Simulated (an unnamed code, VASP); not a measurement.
# Two plane-wave programs on CdSe

INCAR

```
PREC = Accurate
ENCUT = 500
EDIFF = 1E-6
ISMEAR = 0
SIGMA = 0.05
LREAL = False
LASPH = True
NELM = 120
ALGO = Normal
ISIF = 2
LWAVE = False
LCHARG = True
GGA = PE
LELF = True
LVHAR = True
NBANDS = 26
GGA_COMPAT = False
```

The input KPOINTS:

```
Automatic mesh
0
Gamma
  9 9 4
```

POSCAR

```
CdSe
1.0
    4.2984999142      0.0000000000      0.0000000000
   -2.1492499571      3.7226101239      0.0000000000
    0.0000000000      0.0000000000      7.0152000000
Cd Se
2 2
Direct
    0.6666666667      0.3333333333      0.0000000000
    0.3333333333      0.6666666667      0.5000000000
    0.6666666667      0.3333333333      0.3607452389
    0.3333333333      0.6666666667      0.8607452389
```

Input for the unnamed code:

```yaml
crystal:
  lattice:
    - [4.2984999142, 0.0, 0.0]
    - [-2.1492499571, 3.7226101239, 0.0]
    - [0.0, 0.0, 7.0152]
  atoms:
    - { symbol: Cd, position: [0.6666666667, 0.3333333333, 0.0] }
    - { symbol: Cd, position: [0.3333333333, 0.6666666667, 0.5] }
    - { symbol: Se, position: [0.6666666667, 0.3333333333, 0.3607452389] }
    - { symbol: Se, position: [0.3333333333, 0.6666666667, 0.8607452389] }
basis:
  ecutwfc: 420
kpoints:
  mp_grid: { grid: [9, 9, 4] }
hamiltonian:
  xc: pbe
scf:
  occupations: { method: gaussian, width: 0.05 }
output:
  forces: true
  stress: true
  eigenvalues: true
```

Change from the starting cell: all Se atoms moved -0.100 Å, as atom 3 along Cartesian [0 0 1].

Alike in both runs: task single point; functional PBE; k mesh 9 × 9 × 4; occupations gaussian, width 0.05 eV; no spin polarisation.

|  | VASP | unnamed code |
| --- | --- | --- |
| version | VASP 6.6.1 | unnamed code |
| potentials or method | VASP PAW PBE potentials, release 64 (Cd, Se) | scalar-relativistic, plane waves, PAW |
| plane-wave cutoff (eV) | 500 | 420 |
| valence electrons in the cell | 36 | 72 |

```tsv
	VASP	unnamed code	unnamed code less VASP
gap on the k mesh at the Fermi level (eV)	0.64	0.64	0.000
least direct gap on the mesh (eV)	0.64	0.64	0.000
pressure (GPa)	3.5	3.2	-0.32
traceless stress, the component that is largest in VASP (GPa)	2.97	2.86	-0.110
rms of the force components (eV/Å)	0.380	0.369	-0.0106
```

Atom by atom the forces differ by 0.011 eV/Å (rms over components). VASP's potentials hold 36 valence electrons a cell and the unnamed code's 72, so a difference there can come from the potentials and not from the codes.

How long it took:

|  | unnamed code | VASP |
| --- | --- | --- |
| wall time | 10 s | not given |
| run on | 1 thread | 1 core |
| processor | not recorded | Intel Xeon 8259CL |
| launch command | `dft run input.yaml --threads 1 --pin off --max-ram 1228MiB --backend cpu --events-out ev --progress --plain --runs-dir out` | `mpirun -np 1 vasp_std > vasp.out` |

Each time is that of a single run on a host shared with other jobs, which can slow it. A time includes anything else that the run computed. The unnamed code was a development build.
